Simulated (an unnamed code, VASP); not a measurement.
**InSe: VASP beside the unnamed code**

File INCAR:

```
PREC = Accurate
ENCUT = 520
EDIFF = 1E-6
ISMEAR = 0
SIGMA = 0.05
LREAL = False
LASPH = True
NELM = 80
ALGO = Normal
ISIF = 2
LWAVE = False
LCHARG = False
GGA = PE
NBANDS = 27
```

File KPOINTS:

```
regular mesh
0
Gamma
  8 8 6
```

File POSCAR:

```
InSe
1.0
    5.7418854575     -2.0623790766     -0.1306417848
    5.7418854575      2.0623790766     -0.1306417848
   -1.6623467844      0.0000000000      5.4603689881
In Se
2 2
Direct
    0.8859691083      0.8859691083      0.0433764382
    0.1140308917      0.1140308917      0.9566235618
    0.6630255470      0.6630255470      0.6968547898
    0.3369744530      0.3369744530      0.3031452102
```

Input for the unnamed code:

```yaml
crystal:
  lattice:
    - [5.7418854575, -2.0623790766, -0.1306417848]
    - [5.7418854575, 2.0623790766, -0.1306417848]
    - [-1.6623467844, 0.0, 5.4603689881]
  atoms:
    - { symbol: In, position: [0.8859691083, 0.8859691083, 0.0433764382] }
    - { symbol: In, position: [0.1140308917, 0.1140308917, 0.9566235618] }
    - { symbol: Se, position: [0.663025547, 0.663025547, 0.6968547898] }
    - { symbol: Se, position: [0.336974453, 0.336974453, 0.3031452102] }
basis:
  ecutwfc: 420
kpoints:
  mp_grid: { grid: [8, 8, 6] }
hamiltonian:
  xc: pbe
  pseudopotentials: { kind: paw, paw: { folder: soft_1 } }
scf:
  occupations: { method: gaussian, width: 0.05 }
output:
  forces: true
  stress: true
  eigenvalues: true
  write_density: true
  write_potential: true
  elf: true
  volumetric_format: npy
```

Change from the starting cell: mode 4 frozen in at -0.054 Å and mode 10 at +0.000 Å (largest displacements).

Alike in both runs: task single point; functional PBE; k mesh 8 × 8 × 6; occupations gaussian, width 0.05 eV; no spin polarisation.

|  | VASP | unnamed code |
| --- | --- | --- |
| version | VASP 6.6.1 | unnamed code |
| potentials or method | VASP PAW PBE potentials, release 64 (In_d, Se) | scalar-relativistic, plane waves, PAW |
| plane-wave cutoff (eV) | 520 | 420 |
| valence electrons in the cell | 38 | 58 |

```tsv
	VASP	unnamed code	unnamed code less VASP
gap on the k mesh at the Fermi level (eV)	1.10	1.10	+0.007
least direct gap on the mesh (eV)	1.24	1.24	+0.006
pressure (GPa)	0.2	0.2	-0.04
traceless stress, the component that is largest in VASP (GPa)	0.15	0.16	+0.003
rms of the force components (eV/Å)	0.040	0.040	-0.0006
```

Atom by atom the forces differ by 0.008 eV/Å (rms over components). With one functional, cell and mesh, what is left measures potentials, basis and numerics. VASP's potentials hold 38 valence electrons a cell and the unnamed code's 58, so a difference there can come from the potentials and not from the codes.

Cost of the runs:

|  | VASP | unnamed code |
| --- | --- | --- |
| wall time | not given | 34 s |
| run on | 1 core | 2 threads |
| processor | AMD EPYC 7R13 (Zen 3) | Arm Neoverse N1 |
| launch command | `mpirun -np 1 vasp_std > vasp.out` | `dft run input.yaml --threads 2 --pin off --max-ram 4096MiB --backend cpu --events-out ev --progress --plain --runs-dir out` |

Each time is that of a single run on a shared host, so it is rough. A run may also have computed things that aren't shown. The unnamed code was a development build.
